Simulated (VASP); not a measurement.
**SnGe3O8 (an interface model): single point with PBEsol**

The system is SnGe3O8 (an interface model).

```xyz
12
Lattice="4.7690 0.0000 0.0000 0.0000 4.7690 0.0000 0.0000 0.0000 5.8211" Properties=species:S:1:pos:R:3 pbc="T T T"
Sn    0.0000    0.0000    0.0000
Ge    0.0000    0.0000    3.0111
Ge    2.3845    2.3845    1.6060
Ge    2.3845    2.3845    4.4161
O     1.4606    1.4606    0.0000
O     1.4606    1.4606    3.0111
O     3.3084    3.3084    0.0000
O     3.3084    3.3084    3.0111
O     0.9239    3.8452    1.6060
O     0.9239    3.8452    4.4161
O     3.8452    0.9239    1.6060
O     3.8452    0.9239    4.4161
```

```json
{"Program": "VASP 6.6.1", "Task": "single point", "Functional": "PBEsol", "Potentials or basis": "VASP PAW PBE potentials, release 64 (Sn_d, Ge_d, O)", "Cutoff": "520 eV", "k mesh": "5 × 5 × 2", "Occupations": "fermi-dirac, width 0.05 eV", "Spin": "no spin polarisation"}
```

| Property | Result |
| --- | --- |
| Pressure | -10.1 GPa |
| Largest force | 4.042 eV/Å |
| Band gap on the k mesh | 0.53 eV |

Forces on the atoms (eV/Å):
```
Sn   0.000  0.000  4.042
Ge   0.000  0.000 -1.065
Ge   0.000  0.000 -1.169
Ge   0.000  0.000  0.634
O    1.902  1.902  0.849
O    0.721  0.721 -0.228
O   -1.902 -1.902  0.849
O   -0.721 -0.721 -0.228
O    0.115 -0.115  0.437
O    0.909 -0.909 -2.279
O   -0.115  0.115  0.437
O   -0.909  0.909 -2.279
```

Stress tensor (GPa, compression positive):
```
-15.00   0.35   0.00
  0.35 -15.00   0.00
  0.00   0.00  -0.37
```

Levels at points of the mesh, in eV from the valence-band top:
| k point | band 49 | band 50 | band 51 | band 52 | band 53 | band 54 | band 55 | band 56 |
| --- | --- | --- | --- | --- | --- | --- | --- | --- |
| (0.00, 0.00, 0.00) | -1.22 | -0.85 | -0.81 | 0.00 | 0.53 | 4.15 | 5.28 | 6.20 |
| (0.00, 0.00, 0.50) | -0.86 | -0.83 | -0.48 | -0.40 | 2.58 | 3.33 | 5.93 | 6.81 |

Run time: 2.2 min on 1 thread of Intel(R) Xeon(R) Processor (Emerald Rapids) (shared host), peak memory 0.3 GiB.

Caveat: the k points lie up to 0.54 Å⁻¹ apart; semilocal functionals underestimate gaps, and a narrow one can read as zero; the PAW data sets were made with another functional, which shifts forces and pressure a little; spin-orbit coupling is left out, which moves the levels of the heavy elements.
